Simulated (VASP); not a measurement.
Here is a VASP 6.6.1 calculation.

INCAR

```
ALGO     = Normal         # electronic algorithm
EDIFF    = 1E-6           # SCF threshold, eV
ENCUT    = 520            # plane-wave cutoff, eV
ISIF     = 2              # what is computed and relaxed
ISMEAR   = 0              # smearing method
LASPH    = T              # aspherical terms in the spheres
LCHARG   = T              # write CHGCAR
LELF     = T              # ELF
LREAL    = F              # projectors in reciprocal space
LVHAR    = T            
LWAVE    = F              # write WAVECAR
NBANDS   = 26             # bands
NELM     = 100            # most SCF steps
PREC     = Accurate       # precision mode
SIGMA    = 0.02           # smearing width, eV
```

KPOINTS

```
k-points
0
Gamma
  8 6 8
```

The input POSCAR:

```
GaP
1.0
    3.9554811087      0.0000000000      0.0000000000
    0.0000000000      5.5938950145      0.0000000000
    0.0000000000      0.0000000000      3.7480164972
Ga P
2 2
Direct
    0.0000000000      0.0030612817      0.0000000000
    0.5000000000      0.5030612817      0.5000000000
    0.5000000000      0.2469387183      0.0000000000
    0.0000000000      0.7469387183      0.5000000000
```

Potentials or basis: VASP PAW LDA potentials, release 64 (Ga_d, P).

Run with:

```bash
$ cat potpaw_LDA.64/Ga_d/POTCAR potpaw_LDA.64/P/POTCAR > POTCAR
$ mpirun -np 1 vasp_std > vasp.out
```

**Question.** What does it give for the band gap on the k mesh?

**Answer.** 0.93 eV.

**Question.** Predict the pressure.

**Answer.** -4.4 GPa.

Stress tensor (GPa, compression positive):
```
-7.23  0.00  0.00
 0.00 -5.93  0.00
 0.00  0.00  0.05
```

A k mesh can miss the band edges. As with any semilocal functional, this LDA gap is likely too small.

The LDA single point behind this (4 atoms in its input) took 2.3 min of wall time on one MPI rank of Intel Xeon Platinum 8488C (Sapphire Rapids). The host was shared with other jobs, which can slow a run.
